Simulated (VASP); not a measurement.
# SbAsN2 (P4mm) in VASP: single point with PBE

Aim: the single point of SbAsN2 with PBE.

Everything below comes from runs of VASP 6.6.1. Logs are shortened: lines on timing, memory, paths and dates and some standing lists are left out, and cuts for length are marked.

### Step 1. The cell of the first run

The structure is tetragonal, space group P4mm (No. 99). Conventional cell: a = 4.213 Å, b = 4.213 Å, c = 5.168 Å, α = 90.00°, β = 90.00°, γ = 90.00°. Within 4.3 Å of Sb (site symmetry 4mm) lie 8 N at 3.08 to 3.17 Å and 8 As at 3.86 to 4.03 Å and 4 Sb at 4.21 Å. As (site symmetry 4mm) has 2 N at 1.65 Å within 2.2 Å. Within 2.2 Å of N (site symmetry 4mm) lie 1 As at 1.65 Å and 1 N at 1.86 Å. N (site symmetry 4mm) has 1 As at 1.65 Å and 1 N at 1.86 Å within 2.2 Å.

The cell was generated, and may not be a known phase.

### Step 2. Single point, PBE

INCAR

```
  PREC = Accurate
  ENCUT = 520
  EDIFF = 1E-7
  ISMEAR = 0
  SIGMA = 0.1
  LREAL = False
  LASPH = True
  NELM = 100
  ALGO = Normal
  ISIF = 2
  LWAVE = False
  LCHARG = True
  GGA = PE
  LELF = True
  LVHAR = True
  NBANDS = 18
```

KPOINTS

```
Automatic mesh
0
Gamma
  4 4 4
```

POSCAR

```
SbAsN2
1.0
    4.2134712200      0.0000000000      0.0000000000
    0.0000000000      4.2134712200      0.0000000000
    0.0000000000      0.0000000000      5.1675572600
Sb As N
1 1 2
Direct
    0.0000000000      0.0000000000      0.3854565100
    0.5000000000      0.5000000000      0.9118700400
    0.5000000000      0.5000000000      0.2315810700
    0.5000000000      0.5000000000      0.5921882700
```

Potentials or basis: VASP PAW PBE potentials, release 64 (Sb, As, N).

The run is started by

```console
$ cat potpaw_PBE.64/Sb/POTCAR potpaw_PBE.64/As/POTCAR potpaw_PBE.64/N/POTCAR > POTCAR
$ mpirun -np 1 vasp_std > vasp.out
```

OUTCAR:

```text
PREC = Accurate
   ENCUT = 520
   EDIFF = 1E-7
   ISMEAR = 0
   LREAL = False
   LASPH = True
   NELM = 100
   ISIF = 2
   GGA = PE

 ion  position               nearest neighbor table
   1  0.000  0.000  0.385-
   2  0.500  0.500  0.912-   4 1.65   3 1.65
   3  0.500  0.500  0.232-   2 1.65
   4  0.500  0.500  0.592-   2 1.65

  LATTYP: Found a simple tetragonal cell.
 ALAT       =     4.2134712200
 C/A-ratio  =     1.2264370611

  Lattice vectors:

 A1 = (   4.2134712200,   0.0000000000,   0.0000000000)
 A2 = (   0.0000000000,   4.2134712200,   0.0000000000)
 A3 = (   0.0000000000,   0.0000000000,   5.1675572600)

Analysis of symmetry for initial positions (statically):
=====================================================================
 Subroutine PRICEL returns:
 Original cell was already a primitive cell.

 Routine SETGRP: Setting up the symmetry group for a
 simple tetragonal supercell.

 Subroutine GETGRP returns: Found  8 space group operations
 (whereof  8 operations were pure point group operations)
 out of a pool of 16 trial point group operations.

The static configuration has the point symmetry C_4v.

Analysis of symmetry for dynamics (positions and initial velocities):
=====================================================================
 Subroutine PRICEL returns:
 Original cell was already a primitive cell.

 Routine SETGRP: Setting up the symmetry group for a
 simple tetragonal supercell.

 Subroutine GETGRP returns: Found  8 space group operations
 (whereof  8 operations were pure point group operations)
 out of a pool of 16 trial point group operations.

The dynamic configuration has the point symmetry C_4v.

 Subroutine INISYM returns: Found  8 space group operations
 (whereof  8 operations are pure point group operations),
 and found     1 'primitive' translations

----------------------------------------------------------------------------------------

                                     Primitive cell

  volume of cell :      91.7414

  direct lattice vectors                    reciprocal lattice vectors
     4.213471220  0.000000000  0.000000000     0.237334005  0.000000000  0.000000000
     0.000000000  4.213471220  0.000000000     0.000000000  0.237334005  0.000000000
     0.000000000  0.000000000  5.167557260     0.000000000  0.000000000  0.193515030

  length of vectors
     4.213471220  4.213471220  5.167557260     0.237334005  0.237334005  0.193515030

  position of ions in fractional coordinates (direct lattice)
     0.000000000  0.000000000  0.385456510
     0.500000000  0.500000000  0.911870040
     0.500000000  0.500000000  0.231581070
     0.500000000  0.500000000  0.592188270

  ion indices of the primitive-cell ions
   primitive index   ion index
                 1           1
                 2           2
                 3           3
                 4           4

----------------------------------------------------------------------------------------

 KPOINTS: Automatic mesh

Automatic generation of k-mesh.
 Grid dimensions read from file:
 generate k-points for:    4    4    4

 Generating k-lattice:

  Cartesian coordinates                     Fractional coordinates (reciprocal lattice)
     0.059333501  0.000000000  0.000000000     0.250000000  0.000000000  0.000000000
     0.000000000  0.059333501  0.000000000     0.000000000  0.250000000  0.000000000
     0.000000000  0.000000000  0.048378758     0.000000000  0.000000000  0.250000000

  Length of vectors
     0.059333501  0.059333501  0.048378758

  Shift w.r.t. Gamma in fractional coordinates (k-lattice)
     0.000000000  0.000000000  0.000000000

 Subroutine IBZKPT returns following result:
 ===========================================

 Found     18 irreducible k-points:

 Following reciprocal coordinates:
            Coordinates               Weight
  0.000000  0.000000  0.000000      1.000000
  0.250000  0.000000  0.000000      4.000000
  0.500000  0.000000  0.000000      2.000000
  0.250000  0.250000  0.000000      4.000000
  0.500000  0.250000  0.000000      4.000000
  0.500000  0.500000  0.000000      1.000000
[... 10 lines left out ...]
  0.500000  0.250000  0.500000      4.000000
  0.500000  0.500000  0.500000      1.000000
   k-points           NKPTS =     18   k-points in BZ     NKDIM =     18   number of bands    NBANDS=     18
   number of dos      NEDOS =    301   number of ions     NIONS =      4
   total plane-waves  NPLWV =  40960
   dimension x,y,z NGX =    32 NGY =   32 NGZ =   40
   dimension x,y,z NGXF=    64 NGYF=   64 NGZF=   80
   ions per type =               1   1   2
   NGX,Y,Z   is equivalent  to a cutoff of  12.63, 12.63, 12.87 a.u.
   NGXF,Y,Z  is equivalent  to a cutoff of  25.25, 25.25, 25.74 a.u.
 SYSTEM =  unknown system
   PREC   = accura    normal or accurate (medium, high low for compatibility)
   ISTART =      0    job   : 0-new  1-cont  2-samecut
   ICHARG =      2    charge: 1-file 2-atom 10-const
   ISPIN  =      1    spin polarized calculation?
   LNONCOLLINEAR =      F non collinear calculations
   LSORBIT =      F    spin-orbit coupling
   LASPH  =      T    aspherical Exc in radial PAW
   ENCUT  =  520.0 eV  38.22 Ry    6.18 a.u.   7.83  7.83  9.61*2*pi/ulx,y,z
   NELM   =    100;   NELMIN=  2; NELMDL= -5     # of ELM steps
   EDIFF  = 0.1E-06   stopping-criterion for ELM
   LREAL  =      F    real-space projection
   EDIFFG = 0.1E-05   stopping-criterion for IOM
   NSW    =      0    number of steps for IOM
   IBRION =     -1    ionic relax: 0-MD 1-quasi-New 2-CG
   NFREE  =      0    steps in history (QN), initial steepest desc. (CG)
   ISIF   =      2    stress and relaxation
   ISYM   =      2    0-nonsym 1-usesym 2-fastsym
   POTIM  = 0.5000    time-step for ionic-motion
   TEBEG  =    0.0;   TEEND  =   0.0 temperature during run
   PSTRESS=    0.0 pullay stress
   NELECT =      20.0000    total number of electrons
   NUPDOWN=      -1.0000    fix difference up-down
   EMIN   =  10.00;   EMAX   =-10.00  energy-range for DOS
   EFERMI =   0.00;   METHOD = LEGACY
   ISMEAR =     0;   SIGMA  =   0.10  broadening in eV -4-tet -1-fermi 0-gaus
   EFERMI_NEDOS =   21; number of points for ismear=-14 and -15
   IALGO  =     38    algorithm
   IMIX   =      4    mixing-type and parameters
     AMIX     =   0.40;   BMIX     =  1.00
     AMIX_MAG =   1.60;   BMIX_MAG =  1.00
  volume/ion in A,a.u.               =      22.94       154.78
  Fermi-wavevector in a.u.,A,eV,Ry     =   0.985288  1.861924 13.208424  0.970792
  Thomas-Fermi vector in A             =   2.116584
   LORBIT       =      0    0 simple, 1 ext, 2 COOP (PROOUT), +10 PAW based schemes
   GGA     = PE    functional components
   LHFCALC =     F    Hartree Fock is set to
   AEXX    =    0.0000 exact exchange contribution
   IVDW    =     0    specifies the selected vdW correction
   LEPSILON=     F    determine dielectric tensor
   LRPA    =     F    only Hartree local field effects (RPA)
 non-spin polarized calculation
 Gauss-broadening in eV      SIGMA  =   0.10
  energy-cutoff  :      520.00
  volume of cell :       91.74
 maximum number of plane-waves:      2504
 NGX is ok and might be reduce to    32

 number of electron      19.9999996 magnetization

 Free energy of the ion-electron system (eV)
  ---------------------------------------------------
  ext. energy  EPLUGINS =         0.00000000
  ---------------------------------------------------
  free energy    TOTEN  =       -17.09420767 eV

  energy without entropy =      -17.07351583  energy(sigma->0) =      -17.08386175

 E-fermi :   3.2426     XC(G=0):  -8.6901

 val. band max:        3.2335186387   @ k =   0.2500   0.2500   0.5000
 cond. band min:       3.3164702893   @ k =   0.5000   0.2500   0.2500
 fundamental gap:      0.0829516506
 Fermi energy:         3.2426330397

 k-point     1 :       0.0000    0.0000    0.0000
  band No.  band energies     occupation
      1     -14.1483      2.00000
      2     -11.5576      2.00000
      3      -7.0915      2.00000
      4      -5.3175      2.00000
      5      -1.4466      2.00000
      6      -1.4466      2.00000
[... 10 lines left out ...]
     17       8.6348      0.00000
     18      11.8423      0.00000

 k-point     2 :       0.2500    0.0000    0.0000
  band No.  band energies     occupation
      1     -14.1028      2.00000
      2     -11.5398      2.00000
      3      -6.9618      2.00000
      4      -5.6576      2.00000
      5      -1.2857      2.00000
      6      -1.1856      2.00000
[... 10 lines left out ...]
     17       9.6809      0.00000
     18      11.3388      0.00000

 k-point     3 :       0.5000    0.0000    0.0000
  band No.  band energies     occupation
      1     -14.0560      2.00000
      2     -11.5217      2.00000
      3      -6.7724      2.00000
      4      -6.0350      2.00000
      5      -1.1044      2.00000
      6      -0.8694      2.00000
[... 10 lines left out ...]
     17      10.7275      0.00000
     18      10.7796      0.00000

 k-point     4 :       0.2500    0.2500    0.0000
  band No.  band energies     occupation
      1     -14.0633      2.00000
      2     -11.5242      2.00000
      3      -6.8495      2.00000
      4      -5.6702      2.00000
      5      -1.9858      2.00000
      6      -0.9728      2.00000
[... 10 lines left out ...]
     17      10.6532      0.00000
     18      11.4190      0.00000

 k-point     5 :       0.5000    0.2500    0.0000
  band No.  band energies     occupation
      1     -14.0229      2.00000
      2     -11.5086      2.00000
      3      -6.7187      2.00000
      4      -5.7257      2.00000
      5      -1.9073      2.00000
      6      -1.6170      2.00000
[... 10 lines left out ...]
     17      10.8962      0.00000
     18      12.2715      0.00000

 k-point     6 :       0.5000    0.5000    0.0000
  band No.  band energies     occupation
      1     -13.9893      2.00000
      2     -11.4956      2.00000
      3      -6.6632      2.00000
      4      -5.2972      2.00000
      5      -2.4558      2.00000
      6      -2.4558      2.00000
[... 10 lines left out ...]
     17      11.8222      0.00000
     18      11.8222      0.00000

 k-point     7 :       0.0000    0.0000    0.2500
  band No.  band energies     occupation
      1     -13.9128      2.00000
      2     -12.1752      2.00000
      3      -6.2337      2.00000
      4      -5.0352      2.00000
      5      -1.1504      2.00000
      6      -1.1504      2.00000
[... 10 lines left out ...]
     17       9.9705      0.00000
     18      10.5710      0.00000

 k-point     8 :       0.2500    0.0000    0.2500
  band No.  band energies     occupation
      1     -13.8694      2.00000
      2     -12.1457      2.00000
      3      -6.1341      2.00000
      4      -5.3318      2.00000
      5      -1.1053      2.00000
      6      -0.9945      2.00000
[... 10 lines left out ...]
     17      10.4342      0.00000
     18      10.9089      0.00000
[... 103 lines left out ...]
     17       9.2343      0.00000
     18      11.4899      0.00000

 k-point    14 :       0.2500    0.0000    0.5000
  band No.  band energies     occupation
      1     -13.3532      2.00000
      2     -12.9539      2.00000
      3      -5.7804      2.00000
      4      -3.8354      2.00000
      5      -2.2088      2.00000
      6      -1.0260      2.00000
[... 10 lines left out ...]
     17      10.0743      0.00000
     18      11.3419      0.00000

 k-point    15 :       0.5000    0.0000    0.5000
  band No.  band energies     occupation
      1     -13.3184      2.00000
      2     -12.9086      2.00000
      3      -5.8557      2.00000
      4      -3.9721      2.00000
      5      -2.1095      2.00000
      6      -1.5844      2.00000
[... 10 lines left out ...]
     17      10.4263      0.00000
     18      11.4628      0.00000

 k-point    16 :       0.2500    0.2500    0.5000
  band No.  band energies     occupation
      1     -13.3224      2.00000
      2     -12.9176      2.00000
      3      -5.6830      2.00000
      4      -3.8677      2.00000
      5      -2.1465      2.00000
      6      -0.9738      2.00000
[... 10 lines left out ...]
     17      10.7339      0.00000
     18      11.5865      0.00000

 k-point    17 :       0.5000    0.2500    0.5000
  band No.  band energies     occupation
      1     -13.2912      2.00000
      2     -12.8804      2.00000
      3      -5.5799      2.00000
      4      -3.9340      2.00000
      5      -2.0538      2.00000
      6      -1.3408      2.00000
[... 10 lines left out ...]
     17      10.7522      0.00000
     18      12.7228      0.00000

 k-point    18 :       0.5000    0.5000    0.5000
  band No.  band energies     occupation
      1     -13.2636      2.00000
      2     -12.8517      2.00000
      3      -5.2235      2.00000
      4      -3.8896      2.00000
      5      -1.9780      2.00000
      6      -1.4413      2.00000
[... 10 lines left out ...]
     17      11.8602      0.00000
     18      11.8602      0.00000

------------------------ aborting loop because EDIFF is reached ----------------------------------------

  FORCE on cell =-STRESS in cart. coord.  units (eV):
  Direction    XX          YY          ZZ          XY          YZ          ZX
  --------------------------------------------------------------------------------------
  -------------------------------------------------------------------------------------
  Total       -3.7711760     -3.7711760     18.2104314      0.0000000      0.0000000      0.0000000
  in kB      -65.8600450    -65.8600450    318.0280716      0.0000000      0.0000000      0.0000000
  external PRESSURE =      62.1026605 kB  Pullay stress =       0.0000000 kB

 VOLUME and BASIS-vectors are now :
 -----------------------------------------------------------------------------
  energy-cutoff  :      520.00
  volume of cell :       91.74
      direct lattice vectors                 reciprocal lattice vectors
     4.213471220  0.000000000  0.000000000     0.237334005  0.000000000  0.000000000
     0.000000000  4.213471220  0.000000000     0.000000000  0.237334005  0.000000000
     0.000000000  0.000000000  5.167557260     0.000000000  0.000000000  0.193515030

 POSITION                                       TOTAL-FORCE (eV/Angst)
 -----------------------------------------------------------------------------------
      0.00000      0.00000      1.99187         0.000000      0.000000     -0.094317
      2.10674      2.10674      4.71214         0.000000     -0.000000     -0.809941
      2.10674      2.10674      1.19671         0.000000      0.000000      1.400567
      2.10674      2.10674      3.06017        -0.000000     -0.000000     -0.496308
 -----------------------------------------------------------------------------------
    total drift:                                0.000000     -0.000000     -0.000234

  FREE ENERGIE OF THE ION-ELECTRON SYSTEM (eV)
  ---------------------------------------------------
  free  energy   TOTEN  =       -17.0942076683 eV

  energy  without entropy=      -17.0735158266  energy(sigma->0) =      -17.08386175
```

Run time: 16 s. Hardware: 1 thread of Intel Xeon 6975P-C (Granite Rapids), shared host; peak memory 0.2 GiB.

What came out:

- Free energy: -17.0942 eV
- Pressure: 6.2 GPa
- Largest force: 1.401 eV/Å
- Band gap on the k mesh: zero (bands 10 and 11 overlap by 0.16 eV)

Forces on the atoms (eV/Å):
```
Sb   0.000  0.000 -0.094
As   0.000  0.000 -0.810
N    0.000  0.000  1.401
N    0.000  0.000 -0.496
```

Levels at points of the mesh, in eV from the Fermi level:
```
           k point  band 7  band 8  band 9  band 10  band 11  band 12  band 13  band 14
(0.00, 0.00, 0.00)   -1.32   -1.32   -0.69    -0.02     0.11     1.13     1.13     2.53
(0.50, 0.00, 0.00)   -2.44   -1.41   -1.26    -0.10     0.43     0.57     1.00     1.25
(0.50, 0.50, 0.00)   -1.72   -1.72   -0.08    -0.07    -0.07    -0.01     0.93     1.91
(0.00, 0.00, 0.50)   -3.67   -3.35   -3.35    -1.56     1.88     1.88     3.47     3.47
(0.50, 0.00, 0.50)   -3.41   -3.03   -2.53    -0.89     0.34     0.69     2.52     3.02
(0.50, 0.50, 0.50)   -4.68   -4.17   -4.17    -0.99     1.43     1.43     2.61     2.61
```

Caveat: the k points lie up to 0.37 Å⁻¹ apart; semilocal functionals underestimate gaps, and a narrow one can read as zero; spin-orbit coupling is left out, which moves the levels of the heavy elements; forces of over 1 eV/Å act on the atoms, so gaps and moduli don't describe the material at rest.

The gap in the log of VASP goes by the Fermi energy; the results here count the filled bands.